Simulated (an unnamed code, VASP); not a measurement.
## InP: VASP beside the unnamed code

Contents of INCAR:

```
SYSTEM = InP
  PREC = Accurate
  ENCUT = 500
  EDIFF = 1E-6
  ISMEAR = 0
  SIGMA = 0.01
  LREAL = .FALSE.
  LASPH = .TRUE.
  NELM = 120
  ALGO = Normal
  ISIF = 2
  LWAVE = .FALSE.
  LCHARG = .TRUE.
  LELF = .TRUE.
  LVHAR = .TRUE.
  NBANDS = 16
  GGA_COMPAT = .FALSE.
```

The input KPOINTS:

```
regular mesh
0
G
  8 8 8
  0 0 0
```

POSCAR

```
InP
1.0
    0.0000000000      2.9136593883      2.9282276853
    2.9136593883      0.0000000000      2.9282276853
    2.9136593883      2.9136593883      0.0000000000
In P
1 1
Direct
    0.0000000000      0.0000000000      0.0000000000
    0.7500000000      0.7500000000      0.7500000000
```

Input for the unnamed code:

```yaml
crystal:
  lattice:
    - [0.0, 2.91365938834, 2.92822768528]
    - [2.91365938834, 0.0, 2.92822768528]
    - [2.91365938834, 2.91365938834, 0.0]
  atoms:
    - { symbol: In, position: [0.0, 0.0, 0.0] }
    - { symbol: P, position: [0.75, 0.75, 0.75] }
kpoints:
  mp_grid: { grid: [8, 8, 8] }
scf:
  occupations: { method: fixed }
  convergence: { dr2_threshold: 1.0e-10 }
hamiltonian:
  xc: lda
  pseudopotentials: { kind: all_electron, lapw: { basis_error: 0.0005 } }
output:
  forces: true
  stress: true
  eigenstates:
    kpoints:
      - [0.0, 0.0, 0.0]
      - [0.0, -0.5, 0.0]
      - [-0.5, 0.0, 0.0]
      - [0.0, 0.0, -0.5]
      - [-0.5, -0.5, -0.5]
      - [0.5, 0.5, 0.0]
      - [0.5, 0.0, 0.5]
      - [0.0, 0.5, 0.5]
  eigenvalues: true
```

Change from the starting cell: z stretched by +0.5 %, x and y held.

Alike in both runs: task single point; functional LDA; k mesh 8 × 8 × 8; no spin polarisation.

|  | VASP | unnamed code |
| --- | --- | --- |
| version | VASP 6.6.1 | unnamed code |
| potentials or method | VASP PAW LDA potentials, release 64 (In_d, P), cutoff 500 eV | all-electron LAPW, scalar-relativistic |
| occupations | gaussian, width 0.01 eV | fixed |

|  | VASP | unnamed code | unnamed code less VASP |
| --- | --- | --- | --- |
| gap on the k mesh at the Fermi level (eV) | 0.57 | 0.54 | -0.031 |
| pressure (GPa) | -0.4 | -0.4 | -0.02 |
| traceless stress, the component that is largest in VASP (GPa) | -0.15 | -0.15 | 0.000 |

LDA's correlation is that of Perdew and Zunger in VASP and of Perdew and Wang (1992) in the unnamed code. The unnamed code ran all-electron here, and VASP with PAW potentials.

How long it took:

|  | VASP | unnamed code |
| --- | --- | --- |
| wall time | not given | 27 s |
| run on | 1 core | 1 thread |
| processor | Intel Xeon Platinum 8259CL (Skylake/Cascade Lake) | Arm Neoverse V2 |
| launch command | `mpirun -np 1 vasp_std > vasp.out` | `dft run input.yaml --threads 1 --pin off --max-ram 3072MiB --backend cpu --events-out ev --progress --plain --runs-dir out` |

Each time is that of a single run on a shared host, so it is rough. A time includes anything else that the run computed. The unnamed code was a development build.
